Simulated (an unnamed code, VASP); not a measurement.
# Two plane-wave programs on La

Contents of INCAR:

```
SYSTEM = La
PREC = Accurate
ENCUT = 520
EDIFF = 1E-8
ISMEAR = -1
SIGMA = 0.05
LREAL = .FALSE.
LASPH = .TRUE.
NELM = 100
ALGO = Normal
ISIF = 2
LWAVE = .FALSE.
LCHARG = .FALSE.
GGA = PE
LEFG = .TRUE.
NBANDS = 18
```

KPOINTS

```
regular mesh
0
G
  11 11 6
  0 0 0
```

POSCAR

```
La
1.0
    3.7184879385      0.0000000000      0.0000000000
   -1.8592439692      3.2203050184      0.0000000000
    0.0000000000      0.0000000000      6.0189891849
La
2
Direct
    0.3333333333      0.6666666667      0.2500000000
    0.6666666667      0.3333333333      0.7500000000
```

Input for the unnamed code:

```yaml
crystal:
  lattice:
    - [3.7184879385, 0.0, 0.0]
    - [-1.8592439692, 3.2203050184, 0.0]
    - [0.0, 0.0, 6.0189891849]
  atoms:
    - { symbol: La, position: [0.3333333333, 0.6666666667, 0.25] }
    - { symbol: La, position: [0.6666666667, 0.3333333333, 0.75] }
kpoints:
  mp_grid: { grid: [11, 11, 6] }
scf:
  occupations: { method: fermi_dirac, width: 0.05 }
hamiltonian:
  xc: pbe
  pseudopotentials: { kind: paw }
output:
  forces: true
  stress: true
  eigenvalues: true
  efg: { contact_densities: true }
  write_density: true
  write_potential: true
  elf: true
  volumetric_format: npy
```

Change from the starting cell: volume scaled by 0.975, PAW files.

Alike in both runs: task electric field gradients; functional PBE; k mesh 11 × 11 × 6; occupations fermi-dirac, width 0.05 eV; no spin polarisation.

|  | VASP | unnamed code |
| --- | --- | --- |
| version | VASP 6.6.1 | unnamed code |
| potentials or method | VASP PAW PBE potentials, release 64 (La) | PAW with the unnamed code's default frozen-core files, scalar-relativistic |
| plane-wave cutoff (eV) | 520 | 420 |
| valence electrons in the cell | 22 | 22 |

```tsv
	VASP	unnamed code	unnamed code less VASP
pressure (GPa)	1.2	1.1	-0.08
traceless stress, the component that is largest in VASP (GPa)	-0.08	-0.09	-0.009
size of Vzz on the site where it differs most (V/Å²)	13.5	11.9	-1.58
```

With one functional, cell and mesh, what is left measures potentials, basis and numerics.

Spin-orbit coupling is off throughout.

Cost of the runs:

- unnamed code: 7.3 s of wall time on 1 thread of an Arm Neoverse V1, started by `dft run input.yaml --threads 1 --pin off --max-ram 2048MiB --backend cpu --events-out ev --progress --plain --runs-dir out`.

Each run was timed once on a host shared with other jobs, which can slow it. A run may also have computed things that aren't shown. The unnamed code was a development build.
